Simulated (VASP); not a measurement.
# AlP (F-43m) in VASP: further runs

Runs on AlP. Level: LDA. Tasks: single point.

Program: VASP 6.6.1. These are calculated values, not measurements. Logs are shortened: lines on timing, memory, paths and dates and some standing lists are left out, and cuts for length are marked.

## Step 1: The cell of the first run

Symmetry: F-43m, No. 216, cubic system. Conventional cell: a = 5.488 Å, b = 5.488 Å, c = 5.488 Å, α = 90.00°, β = 90.00°, γ = 90.00°. Within 3.1 Å of Al (site symmetry -43m) lie 4 P at 2.38 Å. Within 3.1 Å of P (site symmetry -43m) lie 4 Al at 2.38 Å.

## Step 2: Single point, LDA (volume 20.658 Å^3 an atom, c/a of the conventional cell 1.0000)

INCAR reads:

```
PREC = Accurate
ENCUT = 500
EDIFF = 1E-6
ISMEAR = 0
SIGMA = 0.05
LREAL = F
LASPH = T
NELM = 120
ALGO = Normal
ISIF = 2
LWAVE = F
LCHARG = F
NBANDS = 11
GGA_COMPAT = F
```

KPOINTS reads:

```
Automatic mesh
0
Gamma
  10 10 10
```

POSCAR reads:

```
AlP
1.0
    0.0000000000      2.7438651119      2.7438651119
    2.7438651119      0.0000000000      2.7438651119
    2.7438651119      2.7438651119      0.0000000000
Al P
1 1
Direct
    0.0000000000      0.0000000000      0.0000000000
    0.7500000000      0.7500000000      0.7500000000
```

Potentials or basis: VASP PAW LDA potentials, release 64 (Al, P).

Run with:

```
$ cat potpaw_LDA.64/Al/POTCAR potpaw_LDA.64/P/POTCAR > POTCAR
$ mpirun -np 1 vasp_std > vasp.out
```

OUTCAR:

```text
PREC = Accurate
   ENCUT = 500
   EDIFF = 1E-6
   ISMEAR = 0
   LREAL = F
   LASPH = T
   NELM = 120
   ISIF = 2

 ion  position               nearest neighbor table
   1  0.000  0.000  0.000-   2 2.38   2 2.38   2 2.38   2 2.38
   2  0.750  0.750  0.750-   1 2.38   1 2.38   1 2.38   1 2.38

  LATTYP: Found a face centered cubic cell.
 ALAT       =     5.4877302238

  Lattice vectors:

 A1 = (   0.0000000000,   2.7438651119,   2.7438651119)
 A2 = (   2.7438651119,   0.0000000000,   2.7438651119)
 A3 = (   2.7438651119,   2.7438651119,   0.0000000000)

Analysis of symmetry for initial positions (statically):
=====================================================================
 Subroutine PRICEL returns:
 Original cell was already a primitive cell.

 Routine SETGRP: Setting up the symmetry group for a
 face centered cubic supercell.

 Subroutine GETGRP returns: Found 24 space group operations
 (whereof 24 operations were pure point group operations)
 out of a pool of 48 trial point group operations.

The static configuration has the point symmetry T_d .

Analysis of symmetry for dynamics (positions and initial velocities):
=====================================================================
 Subroutine PRICEL returns:
 Original cell was already a primitive cell.

 Routine SETGRP: Setting up the symmetry group for a
 face centered cubic supercell.

 Subroutine GETGRP returns: Found 24 space group operations
 (whereof 24 operations were pure point group operations)
 out of a pool of 48 trial point group operations.

The dynamic configuration has the point symmetry T_d .

 Subroutine INISYM returns: Found 24 space group operations
 (whereof 24 operations are pure point group operations),
 and found     1 'primitive' translations

----------------------------------------------------------------------------------------

                                     Primitive cell

  volume of cell :      41.3160

  direct lattice vectors                    reciprocal lattice vectors
     0.000000000  2.743865112  2.743865112    -0.182224701  0.182224701  0.182224701
     2.743865112  0.000000000  2.743865112     0.182224701 -0.182224701  0.182224701
     2.743865112  2.743865112  0.000000000     0.182224701  0.182224701 -0.182224701

  length of vectors
     3.880411255  3.880411255  3.880411255     0.315622441  0.315622441  0.315622441

  position of ions in fractional coordinates (direct lattice)
[... 79 lines left out ...]
   EDIFF  = 0.1E-05   stopping-criterion for ELM
   LREAL  =      F    real-space projection
   EDIFFG = 0.1E-04   stopping-criterion for IOM
   NSW    =      0    number of steps for IOM
   IBRION =     -1    ionic relax: 0-MD 1-quasi-New 2-CG
   NFREE  =      0    steps in history (QN), initial steepest desc. (CG)
   ISIF   =      2    stress and relaxation
   ISYM   =      2    0-nonsym 1-usesym 2-fastsym
   POTIM  = 0.5000    time-step for ionic-motion
   TEBEG  =    0.0;   TEEND  =   0.0 temperature during run
   PSTRESS=    0.0 pullay stress
   NELECT =       8.0000    total number of electrons
   NUPDOWN=      -1.0000    fix difference up-down
   EMIN   =  10.00;   EMAX   =-10.00  energy-range for DOS
   EFERMI =   0.00;   METHOD = LEGACY
   ISMEAR =     0;   SIGMA  =   0.05  broadening in eV -4-tet -1-fermi 0-gaus
   EFERMI_NEDOS =   21; number of points for ismear=-14 and -15
   IALGO  =     38    algorithm
   IMIX   =      4    mixing-type and parameters
     AMIX     =   0.40;   BMIX     =  1.00
     AMIX_MAG =   1.60;   BMIX_MAG =  1.00
  volume/ion in A,a.u.               =      20.66       139.41
  Fermi-wavevector in a.u.,A,eV,Ry     =   0.947106  1.789771 12.204567  0.897010
  Thomas-Fermi vector in A             =   2.075168
   LORBIT       =      0    0 simple, 1 ext, 2 COOP (PROOUT), +10 PAW based schemes
   GGA     = CA    functional components
   LHFCALC =     F    Hartree Fock is set to
   AEXX    =    0.0000 exact exchange contribution
   IVDW    =     0    specifies the selected vdW correction
   LEPSILON=     F    determine dielectric tensor
   LRPA    =     F    only Hartree local field effects (RPA)
 non-spin polarized calculation
 Gauss-broadening in eV      SIGMA  =   0.05
  energy-cutoff  :      500.00
  volume of cell :       41.32
 maximum number of plane-waves:      1067
   NGX = 15   NGY = 15   NGZ = 15

 number of electron       8.0000001 magnetization

 Free energy of the ion-electron system (eV)
  ---------------------------------------------------
  ext. energy  EPLUGINS =         0.00000000
  ---------------------------------------------------
  free energy    TOTEN  =       -11.40407880 eV

  energy without entropy =      -11.40407880  energy(sigma->0) =      -11.40407880

 E-fermi :   4.5473     XC(G=0):  -9.3922

 val. band max:        4.3106945749   @ k =   0.0000   0.0000   0.0000
 cond. band min:       5.7813960816   @ k =   0.5000   0.5000   0.0000
 fundamental gap:      1.4707015067
 Fermi energy:         4.5472757975

 k-point     1 :       0.0000    0.0000    0.0000
  band No.  band energies     occupation
      1      -7.1082      2.00000
      2       4.3107      2.00000
      3       4.3107      2.00000
      4       4.3107      2.00000
      5       7.3006      0.00000
      6       8.7626      0.00000
      7       8.7626      0.00000
      8       8.7626      0.00000
      9      13.1065      0.00000
     10      13.1065      0.00000
     11      14.1857      0.00000
[... 309 lines left out ...]
 k-point    24 :       0.4000    0.3000    0.0000
  band No.  band energies     occupation
      1      -5.4792      2.00000
      2       0.0075      2.00000
      3       2.2537      2.00000
      4       2.5795      2.00000
      5       6.5823      0.00000
      6       7.6343      0.00000
      7      12.0865      0.00000
      8      12.3982      0.00000
      9      14.5968      0.00000
     10      15.7361      0.00000
     11      17.6361      0.00000

 [... further k-points ...]
[... 5 lines left out ...]
  --------------------------------------------------------------------------------------
  -------------------------------------------------------------------------------------
  Total       -0.6358134     -0.6358134     -0.6358134      0.0000000      0.0000000      0.0000000
  in kB      -24.6559655    -24.6559655    -24.6559655      0.0000000      0.0000000      0.0000000
  external PRESSURE =     -24.6559655 kB  Pullay stress =       0.0000000 kB

 VOLUME and BASIS-vectors are now :
 -----------------------------------------------------------------------------
  energy-cutoff  :      500.00
  volume of cell :       41.32
      direct lattice vectors                 reciprocal lattice vectors
     0.000000000  2.743865112  2.743865112    -0.182224701  0.182224701  0.182224701
     2.743865112  0.000000000  2.743865112     0.182224701 -0.182224701  0.182224701
     2.743865112  2.743865112  0.000000000     0.182224701  0.182224701 -0.182224701

 POSITION                                       TOTAL-FORCE (eV/Angst)
 -----------------------------------------------------------------------------------
      0.00000      0.00000      0.00000         0.000000     -0.000000     -0.000000
      4.11580      4.11580      4.11580        -0.000000      0.000000      0.000000
 -----------------------------------------------------------------------------------
    total drift:                                0.000000      0.000000     -0.000000

  FREE ENERGIE OF THE ION-ELECTRON SYSTEM (eV)
  ---------------------------------------------------
  free  energy   TOTEN  =       -11.4040788044 eV

  energy  without entropy=      -11.4040788044  energy(sigma->0) =      -11.40407880
```

OSZICAR:

```text
N       E                     dE             d eps       ncg     rms          rms(c)
DAV:   1     0.101396512353E+02    0.10140E+02   -0.30454E+03  1034   0.538E+02
DAV:   2    -0.109020739100E+02   -0.21042E+02   -0.19793E+02  1379   0.882E+01
DAV:   3    -0.118198803040E+02   -0.91781E+00   -0.91580E+00  1344   0.175E+01
DAV:   4    -0.118276186870E+02   -0.77384E-02   -0.77377E-02  1232   0.195E+00
DAV:   5    -0.118277173381E+02   -0.98651E-04   -0.98650E-04  1320   0.211E-01    0.456E+00
DAV:   6    -0.114709118176E+02    0.35681E+00   -0.70182E-01  1180   0.304E+00    0.282E+00
DAV:   7    -0.114094366322E+02    0.61475E-01   -0.21430E-01  1294   0.181E+00    0.141E+00
DAV:   8    -0.114042337977E+02    0.52028E-02   -0.16905E-02  1181   0.595E-01    0.191E-01
DAV:   9    -0.114040612079E+02    0.17259E-03   -0.12135E-03  1208   0.174E-01    0.631E-02
DAV:  10    -0.114040759310E+02   -0.14723E-04   -0.43810E-05  1236   0.342E-02    0.201E-02
DAV:  11    -0.114040790280E+02   -0.30970E-05   -0.59421E-06  1196   0.132E-02    0.121E-02
DAV:  12    -0.114040788044E+02    0.22364E-06   -0.10258E-06   727   0.435E-03
   1 F= -.11404079E+02 E0= -.11404079E+02  d E =-.160101E-13
```

stdout:

```text
POSCAR found type information on POSCAR AlP
 POSCAR found :  2 types and       2 ions
 scaLAPACK will be used
 LDA part: xc-table for (Slater(with rela. corr.)+CA(PZ))
 , standard interpolation
 POSCAR, INCAR and KPOINTS ok, starting setup
 FFT: planning ... GRIDC
 FFT: planning ... GRID_SOFT
 FFT: planning ... GRID
 WAVECAR not read
 entering main loop
```

It took 10 s on 1 thread of Intel Xeon 6975P-C (Granite Rapids), shared host; peak memory 0.14 GiB.

What came out:

- Free energy: -11.4041 eV
- Pressure: -2.5 GPa
- Band gap on the k mesh: 1.47 eV, indirect (least direct gap 2.99 eV)

 A k mesh can miss the band edges.

## Step 3: Single point, LDA (volume 21.259 Å^3 an atom, c/a of the conventional cell 1.0000)

INCAR reads:

```
PREC = Accurate ; ENCUT = 500
EDIFF = 1E-6 ; ISMEAR = 0
SIGMA = 0.05 ; LREAL = F
LASPH = T ; NELM = 120
ALGO = Normal ; ISIF = 2
LWAVE = F ; LCHARG = F
NBANDS = 11 ; GGA_COMPAT = F
```

KPOINTS reads:

```
regular mesh
0
Gamma
  10 10 10
```

POSCAR reads:

```
AlP
1.0
    0.0000000000      2.7702201079      2.7702201079
    2.7702201079      0.0000000000      2.7702201079
    2.7702201079      2.7702201079      0.0000000000
Al P
1 1
Direct
    0.0000000000      0.0000000000      0.0000000000
    0.7500000000      0.7500000000      0.7500000000
```

Potentials or basis: VASP PAW LDA potentials, release 64 (Al, P).

Run with:

```
$ cat potpaw_LDA.64/Al/POTCAR potpaw_LDA.64/P/POTCAR > POTCAR
$ mpirun -np 1 vasp_std > vasp.out
```

It took 12 s on 1 thread of Intel Xeon 6975P-C (Granite Rapids), shared host; peak memory 0.15 GiB.

It converged, with:

| Quantity | Value |
| --- | --- |
| Free energy | -11.3775 eV |
| Pressure | -4.6 GPa |
| Band gap on the k mesh | 1.52 eV, indirect (least direct gap 2.75 eV) |

Levels at points of the mesh, in eV from the valence-band top:
```tsv
k point	band 1	band 2	band 3	band 4	band 5	band 6	band 7	band 8
(0.00, 0.00, 0.00)	-11.26	0.00	0.00	0.00	2.75	4.41	4.41	4.41
(0.50, 0.00, 0.00)	-9.67	-5.39	-0.74	-0.74	2.50	4.72	4.72	7.94
(0.50, 0.50, 0.00)	-9.04	-5.21	-2.03	-2.03	1.52	2.34	10.52	10.52
```

 A k mesh can miss the band edges.
